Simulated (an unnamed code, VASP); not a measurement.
# Al12HO: VASP beside the unnamed code

```
CELL_PARAMETERS angstrom
5.71430 0.00000 0.00000
0.00000 5.71430 0.00000
0.00000 0.00000 22.17502
ATOMIC_POSITIONS crystal
Al 0.25000 0.25000 0.18038
Al 0.25000 0.75000 0.18038
Al 0.75000 0.25000 0.18038
Al 0.75000 0.75000 0.18038
Al 0.00000 0.00000 0.27441
Al 0.00000 0.50000 0.27441
Al 0.50000 0.00000 0.27441
Al 0.50000 0.50000 0.27441
Al 0.25000 0.25000 0.36866
Al 0.25000 0.75000 0.36866
Al 0.75000 0.25000 0.36866
Al 0.75000 0.75000 0.36866
O 0.50000 0.50000 0.34611
H 0.58750 0.58750 0.37800
```

Alike in both runs: task single point; functional PBE; k mesh 5 × 5 × 1; occupations gaussian, width 0.1 eV; collinear spin.

|  | VASP | unnamed code |
| --- | --- | --- |
| version | VASP 6.6.1 | unnamed code |
| potentials or method | VASP PAW PBE potentials, release 64 (Al, O, H) | scalar-relativistic, plane waves, PAW |
| plane-wave cutoff (eV) | 520 | 420 |
| valence electrons in the cell | 43 | 43 |

|  | VASP | unnamed code | unnamed code less VASP |
| --- | --- | --- | --- |
| gap on the k mesh at the Fermi level (eV) | none | none | - |
| rms of the force components (eV/Å) | 2.437 | 2.426 | -0.0105 |
| net moment per atom (μB) | 0.00 | 0.00 | 0.000 |
| work function, face that differs most (eV) | 4.36 | 4.36 | -0.002 |

Atom by atom the forces differ by 0.027 eV/Å (rms over components). A gap of «none» marks a metal or a gap that the smearing closes. The functional is the same, so the differences come from potentials, cutoffs and numerics. The unnamed code's warnings: seeded moment not kept, xc potential rough in thin density.

How long it took:

|  | VASP | unnamed code |
| --- | --- | --- |
| wall time | not given | 7.6 s |
| run on | 1 core | 4 threads |
| processor | Intel Xeon 6975P-C (Granite Rapids) | AMD EPYC 9R45 (Zen 5) |
| launch command | `mpirun -np 1 vasp_std > vasp.out` | `dft run input.yaml --threads 4 --pin off --max-ram 12288MiB --backend cpu --events-out ev --progress --plain --runs-dir out` |

Each run was timed once on a shared host, so it is rough. A time includes anything else that the run computed. The unnamed code was a development build. These times show the scale of the cost.
